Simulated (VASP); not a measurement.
# GaN (Cc) in VASP: notebook

GaN is run at these levels: r2SCAN; tasks: single point.

Program: VASP 6.6.1. These are calculated values, not measurements. Logs are shortened: lines on timing, memory, paths and dates and some standing lists are left out, and cuts for length are marked.

### Step 1. The cell of the first run

It takes space group Cc (No. 9, monoclinic). The conventional cell has a = 3.180 Å, b = 5.508 Å, c = 5.166 Å, α = 90.00°, β = 90.00°, γ = 90.00°. Ga (site symmetry 1) has 3 N at 1.66 to 1.98 Å within 2.2 Å. N (site symmetry 1) has 3 Ga at 1.66 to 1.98 Å within 2.2 Å.

### Step 2. Single point, r2SCAN (mode 7 (550.3 1/cm) frozen in, largest displacement -0.300 Å)

Contents of POSCAR:

```
GaN
1.0
    3.1799996605      0.0000000000      0.0000000000
   -1.5899998303      2.7539604900      0.0000000000
    0.0000000000      0.0000000000      5.1660000000
Ga N
2 2
Direct
    0.3522856910      0.6666666667      0.0000000000
    0.6856190244      0.3333333333      0.5000000000
    0.2389937006      0.6666666667      0.3750000000
    0.5723270340      0.3333333333      0.8750000000
```

Contents of INCAR.step1:

```
PREC = Accurate
ENCUT = 520
ISMEAR = 0
SIGMA = 0.05
LREAL = False
LASPH = True
NELM = 80
NBANDS = 26
GGA = PE
ALGO = Normal
EDIFF = 1E-4
LWAVE = True
LCHARG = False
```

Contents of INCAR.step2:

```
PREC = Accurate
ENCUT = 520
EDIFF = 1E-6
ISMEAR = 0
SIGMA = 0.05
LREAL = False
LASPH = True
NELM = 80
ALGO = Normal
ISIF = 2
LWAVE = False
LCHARG = True
METAGGA = R2SCAN
LMIXTAU = True
LELF = True
LVHAR = True
NBANDS = 26
ISTART = 1
```

Contents of KPOINTS:

```
Automatic mesh
0
Gamma
  12 12 6
```

Potentials or basis: VASP PAW PBE potentials, release 64 (Ga_d, N).

Launch:

```console
$ cat potpaw_PBE.64/Ga_d/POTCAR potpaw_PBE.64/N/POTCAR > POTCAR
$ cp INCAR.step1 INCAR
$ mpirun -np 1 vasp_std > vasp.out
$ cp INCAR.step2 INCAR
$ mpirun -np 1 vasp_std > vasp.out
```

OUTCAR:

```text
PREC = Accurate
   ENCUT = 520
   EDIFF = 1E-6
   ISMEAR = 0
   LREAL = False
   LASPH = True
   NELM = 80
   ISIF = 2
   METAGGA = R2SCAN
   ISTART = 1

 ion  position               nearest neighbor table
   1  0.352  0.667  0.000-   4 1.66   3 1.97   4 1.98   4 2.25
   2  0.686  0.333  0.500-   3 1.66   4 1.97   3 1.98   3 2.25
   3  0.239  0.667  0.375-   2 1.66   1 1.97   2 1.98   2 2.25
   4  0.572  0.333  0.875-   1 1.66   2 1.97   1 1.98   1 2.25

  LATTYP: Found a hexagonal cell.
 ALAT       =     3.1799996605
 C/A-ratio  =     1.6245284753

  Lattice vectors:

 A1 = (   3.1799996605,   0.0000000000,   0.0000000000)
 A2 = (  -1.5899998303,   2.7539604900,   0.0000000000)
 A3 = (   0.0000000000,   0.0000000000,   5.1660000000)

Analysis of symmetry for initial positions (statically):
=====================================================================
 Subroutine PRICEL returns:
 Original cell was already a primitive cell.

 Routine SETGRP: Setting up the symmetry group for a
 hexagonal supercell.

 Subroutine GETGRP returns: Found  2 space group operations
 (whereof  1 operations were pure point group operations)
 out of a pool of 24 trial point group operations.

The static configuration has the point symmetry C_1 .
 The point group associated with its full space group is C_1h.

Analysis of symmetry for dynamics (positions and initial velocities):
=====================================================================
 Subroutine PRICEL returns:
 Original cell was already a primitive cell.

 Routine SETGRP: Setting up the symmetry group for a
 hexagonal supercell.

 Subroutine GETGRP returns: Found  2 space group operations
 (whereof  1 operations were pure point group operations)
 out of a pool of 24 trial point group operations.

The dynamic configuration has the point symmetry C_1 .
 The point group associated with its full space group is C_1h.

 Subroutine INISYM returns: Found  2 space group operations
 (whereof  1 operations are pure point group operations),
 and found     1 'primitive' translations

----------------------------------------------------------------------------------------

                                     Primitive cell

  volume of cell :      45.2417

  direct lattice vectors                    reciprocal lattice vectors
[... 88 lines left out ...]
   LASPH  =      T    aspherical Exc in radial PAW
   ENCUT  =  520.0 eV  38.22 Ry    6.18 a.u.   5.91  5.91  9.61*2*pi/ulx,y,z
   NELM   =     80;   NELMIN=  2; NELMDL=  0     # of ELM steps
   EDIFF  = 0.1E-05   stopping-criterion for ELM
   LREAL  =      F    real-space projection
   EDIFFG = 0.1E-04   stopping-criterion for IOM
   NSW    =      0    number of steps for IOM
   IBRION =     -1    ionic relax: 0-MD 1-quasi-New 2-CG
   NFREE  =      0    steps in history (QN), initial steepest desc. (CG)
   ISIF   =      2    stress and relaxation
   ISYM   =      2    0-nonsym 1-usesym 2-fastsym
   POTIM  = 0.5000    time-step for ionic-motion
   TEBEG  =    0.0;   TEEND  =   0.0 temperature during run
   PSTRESS=    0.0 pullay stress
   NELECT =      36.0000    total number of electrons
   NUPDOWN=      -1.0000    fix difference up-down
   EMIN   =  10.00;   EMAX   =-10.00  energy-range for DOS
   EFERMI =   0.00;   METHOD = LEGACY
   ISMEAR =     0;   SIGMA  =   0.05  broadening in eV -4-tet -1-fermi 0-gaus
   EFERMI_NEDOS =   21; number of points for ismear=-14 and -15
   IALGO  =     38    algorithm
   IMIX   =      4    mixing-type and parameters
     AMIX     =   0.40;   BMIX     =  1.00
     AMIX_MAG =   1.60;   BMIX_MAG =  1.00
  volume/ion in A,a.u.               =      11.31        76.33
  Fermi-wavevector in a.u.,A,eV,Ry     =   1.517036  2.866783 31.312431  2.301399
  Thomas-Fermi vector in A             =   2.626346
   LORBIT       =      0    0 simple, 1 ext, 2 COOP (PROOUT), +10 PAW based schemes
   METAGGA = R2SCAN    functional components
   LHFCALC =     F    Hartree Fock is set to
   AEXX    =    0.0000 exact exchange contribution
   IVDW    =     0    specifies the selected vdW correction
   LEPSILON=     F    determine dielectric tensor
   LRPA    =     F    only Hartree local field effects (RPA)
 non-spin polarized calculation
 Gauss-broadening in eV      SIGMA  =   0.05
  energy-cutoff  :      520.00
  volume of cell :       45.24
 maximum number of plane-waves:      1236
   NGX = 11   NGY = 11   NGZ = 19

 number of electron      35.9999998 magnetization

 Free energy of the ion-electron system (eV)
  ---------------------------------------------------
  ext. energy  EPLUGINS =         0.00000000
  ---------------------------------------------------
  free energy    TOTEN  =       -41.92971988 eV

  energy without entropy =      -41.92971988  energy(sigma->0) =      -41.92971988

 E-fermi :   5.6968     XC(G=0): -12.6716

 val. band max:        5.4597543286   @ k =   0.0000   0.0000   0.0000
 cond. band min:       7.5508711465   @ k =   0.0000   0.0000   0.0000
 fundamental gap:      2.0911168179
 Fermi energy:         5.6968242390

 k-point     1 :       0.0000    0.0000    0.0000
  band No.  band energies     occupation
      1     -12.1383      2.00000
      2     -11.1236      2.00000
      3      -8.9283      2.00000
      4      -8.8985      2.00000
      5      -8.8086      2.00000
      6      -8.8084      2.00000
[... 685 lines left out ...]
     25      17.5064      0.00000
     26      19.6077      0.00000

 [... further k-points ...]

------------------------ aborting loop because EDIFF is reached ----------------------------------------

  FORCE on cell =-STRESS in cart. coord.  units (eV):
  Direction    XX          YY          ZZ          XY          YZ          ZX
  --------------------------------------------------------------------------------------
  -------------------------------------------------------------------------------------
  Total        8.0346606      4.2502981      1.9968009     -0.0000000      0.0000000     -5.3335286
  in kB      284.5371248    150.5188155     70.7141250     -0.0000000      0.0000000   -188.8800254
  external PRESSURE =     168.5900217 kB  Pullay stress =       0.0000000 kB

 VOLUME and BASIS-vectors are now :
 -----------------------------------------------------------------------------
  energy-cutoff  :      520.00
  volume of cell :       45.24
      direct lattice vectors                 reciprocal lattice vectors
     3.179999661  0.000000000  0.000000000     0.314465442  0.181556708  0.000000000
    -1.589999830  2.753960490  0.000000000     0.000000000  0.363113416  0.000000000
     0.000000000  0.000000000  5.166000000     0.000000000  0.000000000  0.193573364

 POSITION                                       TOTAL-FORCE (eV/Angst)
 -----------------------------------------------------------------------------------
      0.06027      1.83597      0.00000        -5.699982      3.154368      2.163078
      1.65027      0.91799      2.58300        -5.699982     -3.154368      2.163078
     -0.30000      1.83597      1.93725         5.699982      3.296922     -2.163078
      1.29000      0.91799      4.52025         5.699982     -3.296922     -2.163078
 -----------------------------------------------------------------------------------
    total drift:                               -0.007926     -0.000038      0.008407

  FREE ENERGIE OF THE ION-ELECTRON SYSTEM (eV)
  ---------------------------------------------------
  free  energy   TOTEN  =       -41.9297198754 eV

  energy  without entropy=      -41.9297198754  energy(sigma->0) =      -41.92971988
```

OSZICAR.step1:

```text
N       E                     dE             d eps       ncg     rms          rms(c)
DAV:   1     0.281143375961E+03    0.28114E+03   -0.17599E+04 13920   0.260E+03
DAV:   2     0.927626595804E+01   -0.27187E+03   -0.25614E+03 13584   0.490E+02
DAV:   3    -0.259900490696E+02   -0.35266E+02   -0.34771E+02 15108   0.144E+02
DAV:   4    -0.271506761778E+02   -0.11606E+01   -0.11564E+01 14618   0.282E+01
DAV:   5    -0.271756589655E+02   -0.24983E-01   -0.24960E-01 15530   0.403E+00    0.118E+01
DAV:   6    -0.223780765495E+02    0.47976E+01   -0.11914E+01 20908   0.575E+01    0.329E+00
DAV:   7    -0.225051046418E+02   -0.12703E+00   -0.18870E+00 13348   0.103E+01    0.288E+00
DAV:   8    -0.224910231540E+02    0.14081E-01   -0.18969E-01 20980   0.626E+00    0.775E-01
DAV:   9    -0.224738538313E+02    0.17169E-01   -0.66588E-02 21024   0.444E+00    0.322E-01
DAV:  10    -0.224745348891E+02   -0.68106E-03   -0.51530E-03 13286   0.583E-01    0.157E-01
DAV:  11    -0.224747226702E+02   -0.18778E-03   -0.36029E-04 13266   0.252E-01    0.268E-02
DAV:  12    -0.224747076002E+02    0.15070E-04   -0.80619E-05  8518   0.732E-02
   1 F= -.22474708E+02 E0= -.22474708E+02  d E =-.577143E-12
```

Run time: 25 min. Hardware: 1 thread of AMD EPYC 7R43 (Zen 3), shared host; peak memory 0.31 GiB.

Results:

```
Free energy            : -41.9297 eV
Pressure               : 16.9 GPa
Largest force          : 6.931 eV/Å
Band gap on the k mesh : 2.09 eV, direct
```

Forces in eV/Å, atoms in the order of the input:
```
Ga  -5.700  3.154  2.163
Ga  -5.700 -3.154  2.163
N    5.700  3.297 -2.163
N    5.700 -3.297 -2.163
```

Levels at points of the mesh, in eV from the valence-band top:
| k point | band 15 | band 16 | band 17 | band 18 | band 19 | band 20 | band 21 | band 22 |
| --- | --- | --- | --- | --- | --- | --- | --- | --- |
| (0.00, 0.00, 0.00) | -1.62 | -0.35 | -0.11 | 0.00 | 2.09 | 4.38 | 9.30 | 10.11 |
| (0.50, 0.00, 0.00) | -4.47 | -3.11 | -2.66 | -1.18 | 4.81 | 5.87 | 6.16 | 8.77 |
| (0.00, 0.50, 0.00) | -4.78 | -2.86 | -2.40 | -0.82 | 4.48 | 5.24 | 6.01 | 8.83 |
| (0.00, 0.00, 0.50) | -1.56 | -1.56 | -0.20 | -0.20 | 4.50 | 4.50 | 8.50 | 8.50 |
| (0.50, 0.00, 0.50) | -2.85 | -2.57 | -1.84 | -1.74 | 4.11 | 4.85 | 7.34 | 8.50 |
| (0.00, 0.50, 0.50) | -2.94 | -2.94 | -1.38 | -1.38 | 4.29 | 4.29 | 7.59 | 7.59 |

Caveat: the cell differs from its parent crystal (mode 7 (550.3 1/cm) frozen in, largest displacement -0.300 Å); the PAW data sets were made with another functional, which shifts forces and pressure a little.

[end of part 1 of 2]
